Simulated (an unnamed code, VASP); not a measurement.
**SiO2 in VASP and in the unnamed code**

File INCAR:

```
SYSTEM = SiO2
  ALGO = Normal
  EDIFF = 1E-7
  ENCUT = 520
  ISIF = 2
  ISMEAR = 0
  LASPH = .TRUE.
  LCHARG = .FALSE.
  LREAL = .FALSE.
  LWAVE = .FALSE.
  NBANDS = 25
  NELM = 60
  PREC = Accurate
  SIGMA = 0.05
```

File KPOINTS:

```
k-points
0
G
  6 6 10
  0 0 0
```

POSCAR

```
SiO2
1.0
    4.2153019198      0.0000000000      0.0000000000
    0.0000000000      4.2153019198      0.0000000000
    0.0000000000      0.0000000000      2.4204263623
Si O
2 4
Direct
    0.5000000000      0.5000000000      0.5000000000
    0.0000000000      0.0000000000      0.0000000000
    0.6944252994      0.6944252994      0.0000000000
    0.1944252994      0.8055747006      0.5000000000
    0.3055747006      0.3055747006      0.0000000000
    0.8055747006      0.1944252994      0.5000000000
```

Input for the unnamed code:

```yaml
crystal:
  lattice:
    - [4.2153019198, 0.0, 0.0]
    - [0.0, 4.2153019198, 0.0]
    - [0.0, 0.0, 2.4204263623]
  atoms:
    - { symbol: Si, position: [0.5, 0.5, 0.5] }
    - { symbol: Si, position: [0.0, 0.0, 0.0] }
    - { symbol: O, position: [0.6944252994, 0.6944252994, 0.0] }
    - { symbol: O, position: [0.1944252994, 0.8055747006, 0.5] }
    - { symbol: O, position: [0.3055747006, 0.3055747006, 0.0] }
    - { symbol: O, position: [0.8055747006, 0.1944252994, 0.5] }
basis:
  ecutwfc: 520.0
kpoints:
  mp_grid: { grid: [6, 6, 10] }
hamiltonian:
  xc: lda
  pseudopotentials: { kind: paw, paw: { folder: soft_1 } }
scf:
  occupations: { method: gaussian, width: 0.05 }
output:
  forces: true
  stress: true
  eigenvalues: true
```

Alike in both runs: task single point; functional LDA; k mesh 6 × 6 × 10; occupations gaussian, width 0.05 eV; no spin polarisation.

```csv
,VASP,unnamed code
version,VASP 6.6.1,unnamed code
potentials or method,"VASP PAW LDA potentials, release 64 (Si, O), cutoff 520 eV","scalar-relativistic, plane waves, PAW"
valence electrons in the cell,32,32
```

|  | VASP | unnamed code | unnamed code less VASP |
| --- | --- | --- | --- |
| gap on the k mesh at the Fermi level (eV) | 7.15 | 7.16 | +0.012 |
| least direct gap on the mesh (eV) | 7.15 | 7.16 | +0.012 |
| rms of the force components (eV/Å) | 0.093 | 0.049 | -0.0440 |

LDA's correlation is that of Perdew and Zunger in VASP and of Perdew and Wang (1992) in the unnamed code. Atom by atom the forces differ by 0.044 eV/Å (rms over components).

Time and hardware:

- unnamed code: 4.2 s of wall time on 2 threads of an Arm Neoverse N1, started by `dft run input.yaml --threads 2 --pin off --max-ram 4096MiB --backend cpu --events-out ev --progress --plain --runs-dir out`.

Each run was timed once on a shared host, so it is rough. A time includes anything else that the run computed. The unnamed code was a development build.
